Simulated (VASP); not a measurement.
# GaAs (F-43m) in VASP: further runs

GaAs is run at these levels: PBE; tasks: single point.

Program: VASP 6.6.1. These are calculated values, not measurements. Logs are shortened: lines on timing, memory, paths and dates and some standing lists are left out, and cuts for length are marked.

## (1) The cell of the first run

Symmetry: F-43m, No. 216, cubic system. Conventional cell: a = 5.670 Å, b = 5.670 Å, c = 5.670 Å, α = 90.00°, β = 90.00°, γ = 90.00°. Within 3.2 Å of Ga (site symmetry -43m) lie 4 As at 2.46 Å. As (site symmetry -43m) has 4 Ga at 2.46 Å within 3.2 Å.

## (2) Single point, PBE

Input file INCAR:

```
SYSTEM = GaAs
  PREC = Accurate
  ENCUT = 500
  EDIFF = 1E-6
  ISMEAR = 0
  SIGMA = 0.02
  LREAL = .False.
  LASPH = .True.
  NELM = 120
  ALGO = Normal
  ISIF = 2
  LWAVE = .False.
  LCHARG = .False.
  GGA = PE
  NBANDS = 16
  GGA_COMPAT = .False.
```

Input file KPOINTS:

```
Automatic mesh
0
Gamma
  12 12 12
  0 0 0
```

Input file POSCAR:

```
GaAs
1.0
    0.0000000000      2.8350000000      2.8350000000
    2.8350000000      0.0000000000      2.8350000000
    2.8350000000      2.8350000000      0.0000000000
Ga As
1 1
Direct
    0.0000000000      0.0000000000      0.0000000000
    0.2500000000      0.2500000000      0.2500000000
```

Potentials or basis: VASP PAW PBE potentials, release 64 (Ga_d, As).

Launch:

```console
$ cat potpaw_PBE.64/Ga_d/POTCAR potpaw_PBE.64/As/POTCAR > POTCAR
$ mpirun -np 1 vasp_std > vasp.out
```

OUTCAR:

```text
SYSTEM = GaAs
   PREC = Accurate
   ENCUT = 500
   EDIFF = 1E-6
   ISMEAR = 0
   LREAL = .False.
   LASPH = .True.
   NELM = 120
   ISIF = 2
   GGA = PE

 ion  position               nearest neighbor table
   1  0.000  0.000  0.000-   2 2.46   2 2.46   2 2.46   2 2.46
   2  0.250  0.250  0.250-   1 2.46   1 2.46   1 2.46   1 2.46

  LATTYP: Found a face centered cubic cell.
 ALAT       =     5.6700000000

  Lattice vectors:

 A1 = (   0.0000000000,   2.8350000000,   2.8350000000)
 A2 = (   2.8350000000,   0.0000000000,   2.8350000000)
 A3 = (   2.8350000000,   2.8350000000,   0.0000000000)

Analysis of symmetry for initial positions (statically):
=====================================================================
 Subroutine PRICEL returns:
 Original cell was already a primitive cell.

 Routine SETGRP: Setting up the symmetry group for a
 face centered cubic supercell.

 Subroutine GETGRP returns: Found 24 space group operations
 (whereof 24 operations were pure point group operations)
 out of a pool of 48 trial point group operations.

The static configuration has the point symmetry T_d .

Analysis of symmetry for dynamics (positions and initial velocities):
=====================================================================
 Subroutine PRICEL returns:
 Original cell was already a primitive cell.

 Routine SETGRP: Setting up the symmetry group for a
 face centered cubic supercell.

 Subroutine GETGRP returns: Found 24 space group operations
 (whereof 24 operations were pure point group operations)
 out of a pool of 48 trial point group operations.

The dynamic configuration has the point symmetry T_d .

 Subroutine INISYM returns: Found 24 space group operations
 (whereof 24 operations are pure point group operations),
 and found     1 'primitive' translations

----------------------------------------------------------------------------------------

                                     Primitive cell

  volume of cell :      45.5711

  direct lattice vectors                    reciprocal lattice vectors
     0.000000000  2.835000000  2.835000000    -0.176366843  0.176366843  0.176366843
     2.835000000  0.000000000  2.835000000     0.176366843 -0.176366843  0.176366843
     2.835000000  2.835000000  0.000000000     0.176366843  0.176366843 -0.176366843

  length of vectors
     4.009295449  4.009295449  4.009295449     0.305476333  0.305476333  0.305476333

  position of ions in fractional coordinates (direct lattice)
     0.000000000  0.000000000  0.000000000
     0.250000000  0.250000000  0.250000000

  ion indices of the primitive-cell ions
   primitive index   ion index
                 1           1
                 2           2

----------------------------------------------------------------------------------------

 KPOINTS: Automatic mesh

Automatic generation of k-mesh.
 Grid dimensions read from file:
 generate k-points for:   12   12   12

 Generating k-lattice:

  Cartesian coordinates                     Fractional coordinates (reciprocal lattice)
    -0.014697237  0.014697237  0.014697237     0.083333333  0.000000000  0.000000000
     0.014697237 -0.014697237  0.014697237     0.000000000  0.083333333  0.000000000
     0.014697237  0.014697237 -0.014697237     0.000000000  0.000000000  0.083333333

  Length of vectors
     0.025456361  0.025456361  0.025456361

  Shift w.r.t. Gamma in fractional coordinates (k-lattice)
     0.000000000  0.000000000  0.000000000

 Subroutine IBZKPT returns following result:
 ===========================================

 Found     72 irreducible k-points:

 Following reciprocal coordinates:
            Coordinates               Weight
  0.000000  0.000000  0.000000      1.000000
  0.083333  0.000000  0.000000      8.000000
  0.166667  0.000000  0.000000      8.000000
  0.250000  0.000000  0.000000      8.000000
  0.333333  0.000000  0.000000      8.000000
  0.416667  0.000000  0.000000      8.000000
[... 16 lines left out ...]
  0.500000  0.166667  0.000000     24.000000
 -0.416667  0.166667  0.000000     24.000000
 [... further k-points ...]
   k-points           NKPTS =     72   k-points in BZ     NKDIM =     72   number of bands    NBANDS=     16
   number of dos      NEDOS =    301   number of ions     NIONS =      2
   total plane-waves  NPLWV =  27000
   dimension x,y,z NGX =    30 NGY =   30 NGZ =   30
   dimension x,y,z NGXF=    60 NGYF=   60 NGZF=   60
   ions per type =               1   1
   NGX,Y,Z   is equivalent  to a cutoff of  12.44, 12.44, 12.44 a.u.
   NGXF,Y,Z  is equivalent  to a cutoff of  24.88, 24.88, 24.88 a.u.
 SYSTEM =  GaAs
   PREC   = accura    normal or accurate (medium, high low for compatibility)
   ISTART =      0    job   : 0-new  1-cont  2-samecut
   ICHARG =      2    charge: 1-file 2-atom 10-const
   ISPIN  =      1    spin polarized calculation?
   LNONCOLLINEAR =      F non collinear calculations
   LSORBIT =      F    spin-orbit coupling
   LASPH  =      T    aspherical Exc in radial PAW
   ENCUT  =  500.0 eV  36.75 Ry    6.06 a.u.   7.31  7.31  7.31*2*pi/ulx,y,z
   NELM   =    120;   NELMIN=  2; NELMDL= -5     # of ELM steps
   EDIFF  = 0.1E-05   stopping-criterion for ELM
   LREAL  =      F    real-space projection
   EDIFFG = 0.1E-04   stopping-criterion for IOM
   NSW    =      0    number of steps for IOM
   IBRION =     -1    ionic relax: 0-MD 1-quasi-New 2-CG
   NFREE  =      0    steps in history (QN), initial steepest desc. (CG)
   ISIF   =      2    stress and relaxation
   ISYM   =      2    0-nonsym 1-usesym 2-fastsym
   POTIM  = 0.5000    time-step for ionic-motion
   TEBEG  =    0.0;   TEEND  =   0.0 temperature during run
   PSTRESS=    0.0 pullay stress
   NELECT =      18.0000    total number of electrons
   NUPDOWN=      -1.0000    fix difference up-down
   EMIN   =  10.00;   EMAX   =-10.00  energy-range for DOS
   EFERMI =   0.00;   METHOD = LEGACY
   ISMEAR =     0;   SIGMA  =   0.02  broadening in eV -4-tet -1-fermi 0-gaus
   EFERMI_NEDOS =   21; number of points for ismear=-14 and -15
   IALGO  =     38    algorithm
   IMIX   =      4    mixing-type and parameters
     AMIX     =   0.40;   BMIX     =  1.00
     AMIX_MAG =   1.60;   BMIX_MAG =  1.00
  volume/ion in A,a.u.               =      22.79       153.76
  Fermi-wavevector in a.u.,A,eV,Ry     =   1.201165  2.269872 19.630444  1.442797
  Thomas-Fermi vector in A             =   2.336981
   LORBIT       =      0    0 simple, 1 ext, 2 COOP (PROOUT), +10 PAW based schemes
   GGA     = PE    functional components
   LHFCALC =     F    Hartree Fock is set to
   AEXX    =    0.0000 exact exchange contribution
   IVDW    =     0    specifies the selected vdW correction
   LEPSILON=     F    determine dielectric tensor
   LRPA    =     F    only Hartree local field effects (RPA)
 non-spin polarized calculation
 Gauss-broadening in eV      SIGMA  =   0.02
  energy-cutoff  :      500.00
  volume of cell :       45.57
 maximum number of plane-waves:      1185
 NGX is ok and might be reduce to    30

 number of electron      17.9999989 magnetization

 Free energy of the ion-electron system (eV)
  ---------------------------------------------------
  ext. energy  EPLUGINS =         0.00000000
  ---------------------------------------------------
  free energy    TOTEN  =        -8.25940298 eV

  energy without entropy =       -8.25940298  energy(sigma->0) =       -8.25940298

 E-fermi :   3.9426     XC(G=0):  -9.5497

 val. band max:        3.8497746124   @ k =   0.0000   0.0000   0.0000
 cond. band min:       4.3055491851   @ k =   0.0000   0.0000   0.0000
 fundamental gap:      0.4557745727
 Fermi energy:         3.9425985993

 k-point     1 :       0.0000    0.0000    0.0000
  band No.  band energies     occupation
      1     -10.9404      2.00000
      2     -10.9404      2.00000
      3     -10.9404      2.00000
      4     -10.8632      2.00000
      5     -10.8632      2.00000
      6      -8.8140      2.00000
[... 8 lines left out ...]
     15      13.9519      0.00000
     16      13.9519      0.00000

 k-point     2 :       0.0833    0.0000    0.0000
  band No.  band energies     occupation
      1     -10.9464      2.00000
      2     -10.9388      2.00000
      3     -10.9388      2.00000
      4     -10.8633      2.00000
      5     -10.8633      2.00000
      6      -8.7331      2.00000
[... 8 lines left out ...]
     15      13.4244      0.00000
     16      13.4244      0.00000

 k-point     3 :       0.1667    0.0000    0.0000
  band No.  band energies     occupation
      1     -10.9620      2.00000
      2     -10.9346      2.00000
      3     -10.9346      2.00000
      4     -10.8634      2.00000
      5     -10.8634      2.00000
      6      -8.4977      2.00000
[... 8 lines left out ...]
     15      12.8830      0.00000
     16      12.8830      0.00000

 k-point     4 :       0.2500    0.0000    0.0000
  band No.  band energies     occupation
      1     -10.9817      2.00000
      2     -10.9295      2.00000
      3     -10.9295      2.00000
      4     -10.8629      2.00000
      5     -10.8629      2.00000
      6      -8.1306      2.00000
[... 8 lines left out ...]
     15      12.8648      0.00000
     16      12.8648      0.00000

 k-point     5 :       0.3333    0.0000    0.0000
  band No.  band energies     occupation
      1     -11.0000      2.00000
      2     -10.9251      2.00000
      3     -10.9251      2.00000
      4     -10.8617      2.00000
      5     -10.8617      2.00000
      6      -7.6819      2.00000
[... 8 lines left out ...]
     15      13.4952      0.00000
     16      13.4952      0.00000

 k-point     6 :       0.4167    0.0000    0.0000
  band No.  band energies     occupation
      1     -11.0126      2.00000
      2     -10.9224      2.00000
      3     -10.9224      2.00000
      4     -10.8602      2.00000
      5     -10.8602      2.00000
      6      -7.2626      2.00000
[... 8 lines left out ...]
     15      14.6317      0.00000
     16      14.6317      0.00000

 k-point     7 :       0.5000    0.0000    0.0000
  band No.  band energies     occupation
      1     -11.0171      2.00000
      2     -10.9215      2.00000
      3     -10.9215      2.00000
      4     -10.8595      2.00000
      5     -10.8595      2.00000
      6      -7.0760      2.00000
[... 8 lines left out ...]
     15      15.6769      0.00000
     16      15.6769      0.00000

 k-point     8 :       0.0833    0.0833    0.0000
  band No.  band energies     occupation
      1     -10.9500      2.00000
      2     -10.9373      2.00000
      3     -10.9373      2.00000
      4     -10.8645      2.00000
      5     -10.8624      2.00000
      6      -8.7062      2.00000
[... 8 lines left out ...]
     15      12.6955      0.00000
     16      14.0633      0.00000

 k-point     9 :       0.1667    0.0833    0.0000
  band No.  band energies     occupation
      1     -10.9626      2.00000
      2     -10.9339      2.00000
      3     -10.9332      2.00000
      4     -10.8657      2.00000
      5     -10.8617      2.00000
      6      -8.5222      2.00000
[... 8 lines left out ...]
     15      12.8838      0.00000
     16      13.7680      0.00000
[... 172 lines left out ...]
 k-point    19 :       0.1667    0.1667    0.0000
  band No.  band energies     occupation
      1     -10.9737      2.00000
      2     -10.9289      2.00000
      3     -10.9289      2.00000
      4     -10.8683      2.00000
      5     -10.8601      2.00000
      6      -8.3921      2.00000
[... 8 lines left out ...]
     15      13.4636      0.00000
     16      14.3970      0.00000

 k-point    20 :       0.2500    0.1667    0.0000
  band No.  band energies     occupation
      1     -10.9885      2.00000
      2     -10.9241      2.00000
      3     -10.9232      2.00000
      4     -10.8705      2.00000
      5     -10.8588      2.00000
      6      -8.1183      2.00000
[... 8 lines left out ...]
     15      14.3276      0.00000
     16      14.4220      0.00000

 k-point    21 :       0.3333    0.1667    0.0000
  band No.  band energies     occupation
      1     -11.0032      2.00000
      2     -10.9205      2.00000
      3     -10.9181      2.00000
      4     -10.8711      2.00000
      5     -10.8577      2.00000
      6      -7.7304      2.00000
[... 8 lines left out ...]
     15      14.5860      0.00000
     16      14.7432      0.00000

 k-point    22 :       0.4167    0.1667    0.0000
  band No.  band energies     occupation
      1     -11.0150      2.00000
      2     -10.9184      2.00000
      3     -10.9148      2.00000
      4     -10.8696      2.00000
      5     -10.8573      2.00000
      6      -7.2936      2.00000
[... 8 lines left out ...]
     15      14.7466      0.00000
     16      15.5971      0.00000

 k-point    23 :       0.5000    0.1667    0.0000
  band No.  band energies     occupation
      1     -11.0215      2.00000
      2     -10.9176      2.00000
      3     -10.9137      2.00000
      4     -10.8668      2.00000
      5     -10.8582      2.00000
      6      -6.9462      2.00000
[... 8 lines left out ...]
     15      15.3611      0.00000
     16      15.6988      0.00000

 k-point    24 :      -0.4167    0.1667    0.0000
  band No.  band energies     occupation
      1     -11.0215      2.00000
      2     -10.9178      2.00000
      3     -10.9145      2.00000
      4     -10.8640      2.00000
      5     -10.8606      2.00000
      6      -6.8901      2.00000
[... 8 lines left out ...]
     15      14.1950      0.00000
     16      14.9358      0.00000

 [... further k-points ...]

------------------------ aborting loop because EDIFF is reached ----------------------------------------

  FORCE on cell =-STRESS in cart. coord.  units (eV):
  Direction    XX          YY          ZZ          XY          YZ          ZX
  --------------------------------------------------------------------------------------
  -------------------------------------------------------------------------------------
  Total        0.8005523      0.8005523      0.8005523     -0.0000000      0.0000000     -0.0000000
  in kB       28.1456389     28.1456389     28.1456389     -0.0000000      0.0000000     -0.0000000
  external PRESSURE =      28.1456389 kB  Pullay stress =       0.0000000 kB

 VOLUME and BASIS-vectors are now :
 -----------------------------------------------------------------------------
  energy-cutoff  :      500.00
  volume of cell :       45.57
      direct lattice vectors                 reciprocal lattice vectors
     0.000000000  2.835000000  2.835000000    -0.176366843  0.176366843  0.176366843
     2.835000000  0.000000000  2.835000000     0.176366843 -0.176366843  0.176366843
     2.835000000  2.835000000  0.000000000     0.176366843  0.176366843 -0.176366843

 POSITION                                       TOTAL-FORCE (eV/Angst)
 -----------------------------------------------------------------------------------
      0.00000      0.00000      0.00000        -0.000000      0.000000     -0.000000
      1.41750      1.41750      1.41750         0.000000     -0.000000      0.000000
 -----------------------------------------------------------------------------------
    total drift:                               -0.000000     -0.000000      0.000000

  FREE ENERGIE OF THE ION-ELECTRON SYSTEM (eV)
  ---------------------------------------------------
  free  energy   TOTEN  =        -8.2594029752 eV

  energy  without entropy=       -8.2594029752  energy(sigma->0) =       -8.25940298
```

Wall time 59 s (1 thread of Intel Xeon 8481C, shared host); peak memory 0.2 GiB.

What came out:

```
Free energy            : -8.2594 eV
Pressure               : 2.8 GPa
Band gap on the k mesh : 0.46 eV
```

Levels at points of the mesh, in eV from the valence-band top:
```csv
k point,band 5,band 6,band 7,band 8,band 9,band 10,band 11,band 12,band 13,band 14
"(0.00, 0.00, 0.00)",-14.71,-12.66,0.00,0.00,0.00,0.46,3.73,3.73,3.73,7.56
"(0.50, 0.00, 0.00)",-14.71,-10.93,-6.59,-1.13,-1.13,0.98,4.63,4.63,7.75,10.34
"(0.50, 0.50, 0.00)",-14.70,-10.20,-6.78,-2.65,-2.65,1.48,1.66,10.10,10.10,10.90
```

Caveat: semilocal functionals underestimate gaps, and a narrow one can read as zero.

## (3) Single point, PBE

Input file INCAR:

```
PREC = Accurate
ENCUT = 500
EDIFF = 1E-6
ISMEAR = 0
SIGMA = 0.02
LREAL = F
LASPH = T
NELM = 120
ALGO = Normal
ISIF = 2
LWAVE = F
LCHARG = F
GGA = PE
NBANDS = 16
GGA_COMPAT = F
```

Input file KPOINTS:

```
regular mesh
0
Gamma
  12 12 12
```

POSCAR is that of step 2.

Potentials or basis: VASP PAW PBE potentials, release 64 (Ga_d, As).

Launch:

```console
$ cat potpaw_PBE.64/Ga_d/POTCAR potpaw_PBE.64/As/POTCAR > POTCAR
$ mpirun -np 1 vasp_std > vasp.out
```

Run time: 61 s. Hardware: 1 thread of Intel Xeon 8481C, shared host; peak memory 0.2 GiB.

It converged, with:

* Free energy: -8.2594 eV
* Pressure: 2.8 GPa
* Band gap on the k mesh: 0.46 eV

Levels at points of the mesh, in eV from the valence-band top:
| k point | band 6 | band 7 | band 8 | band 9 | band 10 | band 11 | band 12 | band 13 |
| --- | --- | --- | --- | --- | --- | --- | --- | --- |
| (0.00, 0.00, 0.00) | -12.66 | 0.00 | 0.00 | 0.00 | 0.46 | 3.73 | 3.73 | 3.73 |
| (0.50, 0.00, 0.00) | -10.93 | -6.59 | -1.13 | -1.13 | 0.98 | 4.63 | 4.63 | 7.75 |
| (0.50, 0.50, 0.00) | -10.20 | -6.78 | -2.65 | -2.65 | 1.48 | 1.66 | 10.10 | 10.10 |

Caveat: semilocal functionals underestimate gaps, and a narrow one can read as zero.
